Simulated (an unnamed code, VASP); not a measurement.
# Two plane-wave programs on MnO2

File INCAR:

```
  PREC = Accurate
  ENCUT = 700
  EDIFF = 1E-6
  ISMEAR = -1
  SIGMA = 0.05
  LREAL = F
  LASPH = T
  NELM = 120
  ALGO = Normal
  ISIF = 2
  LWAVE = F
  LCHARG = T
  GGA = PE
  LELF = T
  LVHAR = T
  NBANDS = 20
  GGA_COMPAT = F
```

File KPOINTS:

```
regular mesh
0
Gamma
  11 11 6
```

File POSCAR:

```
MnO2
1.0
    2.8565781804      0.0000000000      0.0000000000
   -1.4282890902      2.4738692722      0.0000000000
    0.0000000000      0.0000000000      4.6013740589
Mn O
1 2
Direct
    0.0000000000      0.0000000000      0.5000000000
    0.3333333333      0.6666666667      0.7062925700
    0.6666666667      0.3333333333      0.2937074300
```

File input.yaml:

```yaml
crystal:
  lattice:
    - [2.8565781804, 0.0, 0.0]
    - [-1.4282890902, 2.4738692722, 0.0]
    - [0.0, 0.0, 4.6013740589]
  atoms:
    - { symbol: Mn, position: [0.0, 0.0, 0.5] }
    - { symbol: O, position: [0.3333333333, 0.6666666667, 0.70629257] }
    - { symbol: O, position: [0.6666666667, 0.3333333333, 0.29370743] }
hamiltonian:
  xc: pbe
  pseudopotentials: { kind: paw }
kpoints:
  mp_grid: { grid: [11, 11, 6] }
scf:
  occupations: { method: fermi_dirac, width: 0.05 }
output:
  forces: true
  stress: true
  eigenvalues: true
  write_density: true
  write_potential: true
  elf: true
  volumetric_format: npy
```

Alike in both runs: task single point; functional PBE; k mesh 11 × 11 × 6; occupations fermi-dirac, width 0.05 eV; no spin polarisation.

```csv
,VASP,unnamed code
version,VASP 6.6.1,unnamed code
potentials or method,"VASP PAW PBE potentials, release 64 (Mn_sv, O)",unnamed-code PAW
plane-wave cutoff (eV),700,420
valence electrons in the cell,27,27
```

```tsv
	VASP	unnamed code	unnamed code less VASP
gap on the k mesh at the Fermi level (eV)	none	none	-
pressure (GPa)	-5.4	-5.0	+0.41
traceless stress, the component that is largest in VASP (GPa)	5.40	5.56	+0.162
rms of the force components (eV/Å)	0.075	0.064	-0.0116
```

Atom by atom the forces differ by 0.012 eV/Å (rms over components). A gap of «none» marks a metal or a gap that the smearing closes. With one functional, cell and mesh, what is left measures potentials, basis and numerics.

Cost of the runs:

|  | VASP | unnamed code |
| --- | --- | --- |
| wall time | not given | 1.6 s |
| run on | 1 core | 2 threads |
| processor | AMD EPYC 9R45 (Zen 5) | Arm Neoverse V2 |
| launch command | `mpirun -np 1 vasp_std > vasp.out` | `dft run input.yaml --threads 2 --pin off --max-ram 5632MiB --backend cpu --events-out ev --progress --plain --runs-dir out` |

Each run was timed once on a shared host, so it is rough. A run may also have computed things that aren't shown. The unnamed code was a development build.
